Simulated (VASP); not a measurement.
Here is a VASP 6.6.1 calculation.

The input INCAR:

```
  PREC = Accurate
  ENCUT = 520
  EDIFF = 1E-6
  ISMEAR = 0
  SIGMA = 0.05
  LREAL = Auto
  LASPH = True
  NELM = 200
  ALGO = Normal
  ISIF = 2
  LWAVE = False
  LCHARG = False
  ISPIN = 2
  MAGMOM = 0 0.06 0 0 0 0 0 0 0 0 0 0 0 0 0 0 0.18 0 0 0 0 0 0 0 0 0 0 0 0 0 0 0 0
  LORBIT = 11
  GGA = PE
  NBANDS = 92
  GGA_COMPAT = False
  NELMDL = -8
```

The input KPOINTS:

```
regular mesh
0
Gamma
  1 1 1
```

POSCAR

```
B17N16
1.0
   10.0400000000      0.0000000000      0.0000000000
   -5.0200000000      8.6948950000      0.0000000000
    0.0000000000      0.0000000000     12.0000000000
B N
17 16
Direct
    0.0029220590      0.0002616478      0.0832047500
   -0.0001593947      0.2534674657      0.1003760833
    0.0013832003      0.5013576357      0.0796063333
    0.0023341646      0.7511294846      0.0778520833
    0.2526911683      0.0006167987      0.0787615000
    0.2530356246      0.2503903727      0.0832120000
    0.2528433955      0.5019306156      0.0865263333
    0.2522146427      0.7508603612      0.0821275833
    0.5024350640      0.0010884548      0.0821347500
    0.5021734570      0.2509781889      0.0778257500
    0.5021988358      0.5010520541      0.0803361667
    0.5021567772      0.7511272994      0.0826857500
    0.7513504832      0.0004465839      0.0865182500
    0.7519533085      0.2519353023      0.0796143333
    0.7520222668      0.5012843743      0.0764946667
    0.7522574430      0.7511045274      0.0803667500
    0.0383495904      0.2146113323      0.2474335833
    0.1695225650      0.0837935363      0.0792478333
    0.1700536042      0.3342358936      0.0899200000
    0.1687108608      0.5840860643      0.0845631667
    0.1690662611      0.8340958689      0.0791485000
    0.4192046929      0.0842456407      0.0791390833
    0.4190205163      0.3343679251      0.0791335833
    0.4188880135      0.5844891744      0.0828033333
    0.4189439234      0.8343541814      0.0828626667
    0.6692138646      0.0845996415      0.0845849167
    0.6683027721      0.3346479745      0.0762502500
    0.6686799955      0.5846237361      0.0785655833
    0.6687967863      0.8343991503      0.0828310833
    0.9190571224      0.0832433284      0.0898705833
    0.9172358541      0.3360740987      0.0797210833
    0.9186684909      0.5850051093      0.0762500000
    0.9189435394      0.8342793099      0.0791974167
```

Potentials or basis: VASP PAW PBE potentials, release 64 (B, N).

The run is started by

```bash
$ cat potpaw_PBE.64/B/POTCAR potpaw_PBE.64/N/POTCAR > POTCAR
$ mpirun -np 1 vasp_gam > vasp.out
```

**Question.** Estimate the net moment.

**Answer.** 1.00 μB per cell.

**Question.** What does it give for the largest force?

**Answer.** 0.008 eV/Å.

**Question.** What does it give for the site moments?

**Answer.** B +0.00, +0.08, -0.00, +0.31 (each value once); N +0.03, +0.02, +0.01, +0.00, -0.00, +0.04 (each value once) μB.

Forces in eV/Å, atoms in the order of the input:
```
B    0.001  0.000  0.000
B   -0.006  0.002 -0.001
B   -0.002 -0.001 -0.004
B   -0.002 -0.001  0.000
B   -0.002 -0.001 -0.003
B    0.005 -0.001 -0.004
B   -0.002  0.002  0.001
B    0.000  0.002  0.000
B   -0.002 -0.001  0.001
B   -0.001  0.001 -0.001
B    0.002 -0.002 -0.002
B   -0.002  0.001 -0.001
B   -0.001  0.001  0.003
B   -0.002 -0.002 -0.003
B   -0.002  0.001  0.000
B    0.000 -0.003 -0.001
B    0.001 -0.001  0.001
N    0.000 -0.002  0.001
N    0.001 -0.002  0.002
N    0.001 -0.002  0.001
N   -0.001  0.000  0.000
N    0.003  0.001  0.000
N    0.001  0.000  0.002
N    0.000  0.003  0.001
N    0.002  0.001  0.000
N    0.003  0.001  0.000
N    0.000 -0.002  0.000
N    0.001  0.001  0.001
N    0.000  0.002  0.000
N    0.006  0.001  0.005
N   -0.001  0.002  0.001
N   -0.001  0.000  0.001
N    0.000  0.000 -0.001
```

Caveat: the k points lie up to 0.72 Å⁻¹ apart.

The PBE single point behind this (33 atoms in its input) needed 23 min on one MPI rank of Intel Xeon 8259CL. The host was shared with other jobs, which can slow a run.
